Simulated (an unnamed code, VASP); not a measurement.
## One calculation of GdN, two programs

The input POSCAR:

```
GdN
1.0
   -2.4865793971     -2.4865793971      4.9731587942
   -4.9731587942     -2.4865793971      2.4865793971
   -2.4865793971     -4.9731587942      2.4865793971
Gd N
2 2
Direct
    0.0000000000      0.0000000000      0.0000000000
    0.5000000000      0.5000000000      0.5000000000
    1.2500000000     -0.7500000000     -0.7500000000
    1.7500000000     -0.2500000000     -0.2500000000
```

Contents of INCAR.step1:

```
  ALGO = Normal
  EDIFF = 1E-4
  ENCUT = 520
  GGA = PE
  ISMEAR = 0
  ISPIN = 2
  LASPH = T
  LCHARG = F
  LMAXMIX = 6
  LREAL = F
  LWAVE = T
  MAGMOM = 7 7 0 0
  NBANDS = 35
  NELM = 150
  PREC = Accurate
  SIGMA = 0.05
```

The input INCAR.step2:

```
  ALGO = Normal
  EDIFF = 1E-6
  ENCUT = 520
  ISIF = 2
  ISMEAR = 0
  ISPIN = 2
  ISTART = 1
  LASPH = T
  LCHARG = F
  LMAXMIX = 6
  LMIXTAU = T
  LORBIT = 11
  LREAL = F
  LWAVE = F
  MAGMOM = 7 7 0 0
  METAGGA = R2SCAN
  NBANDS = 35
  NELM = 150
  PREC = Accurate
  SIGMA = 0.05
```

KPOINTS

```
k-points
0
Gamma
  10 10 10
```

Input for the unnamed code:

```yaml
crystal:
  lattice:
    - [-2.4865793971, -2.4865793971, 4.9731587942]
    - [-4.9731587942, -2.4865793971, 2.4865793971]
    - [-2.4865793971, -4.9731587942, 2.4865793971]
  atoms:
    - { symbol: Gd, position: [0.0, 0.0, 0.0], spin: 7.0 }
    - { symbol: "N", position: [1.25, -0.75, -0.75] }
    - { symbol: Gd, position: [0.5, 0.5, 0.5], spin: 7.0 }
    - { symbol: "N", position: [1.75, -0.25, -0.25] }
basis:
  ecutwfc: 500
  ecutrho_ratio: 4
kpoints:
  mp_grid: { grid: [10, 10, 10] }
hamiltonian:
  xc: r2scan
scf:
  occupations: { method: gaussian, width: 0.05 }
  lower_state_search: "off"
output:
  forces: true
  stress: true
  eigenvalues: true
  populations: true
magnetization:
  spin_polarized: true
```

Alike in both runs: task single point; functional r2SCAN; k mesh 10 × 10 × 10; occupations gaussian, width 0.05 eV; collinear spin.

```csv
,VASP,unnamed code
version,VASP 6.6.1,unnamed code
potentials or method,"VASP PAW PBE potentials, release 64 (Gd, N)","scalar-relativistic, plane waves, PAW"
plane-wave cutoff (eV),520,500
valence electrons in the cell,46,46
```

The unnamed code gave:

| Property | Result |
| --- | --- |
| gap on the k mesh at the Fermi level (eV) | none |
| pressure (GPa) | 0.1 |
| net moment per atom (μB) | 3.50 |
| size of the moment on the site where the two differ most (μB) | 6.93 |

Task: Which values does VASP return?

Result: gap on the k mesh at the Fermi level (eV): none; pressure (GPa): 0.0; net moment per atom (μB): 3.50; size of the moment on the site where the two differ most (μB): 6.79.

VASP's potentials were made for PBE, not for r2SCAN. Site moments also hang on the region over which each program counts them. A gap of «none» marks a metal or a gap that the smearing closes. The unnamed code's warnings: stability check not made.

Neither program's run includes spin-orbit coupling.

Run times:

- unnamed code: 36 s of wall time on 4 threads of an AMD EPYC 7R43 (Zen 3), started by `dft run input.yaml --threads 4 --pin off --max-ram 10240MiB --backend cpu --events-out ev --progress --plain --runs-dir out`.

Each time is that of a single run on a host shared with other jobs, which can slow it. A time includes anything else that the run computed. The unnamed code was a development build. These times show the scale of the cost.
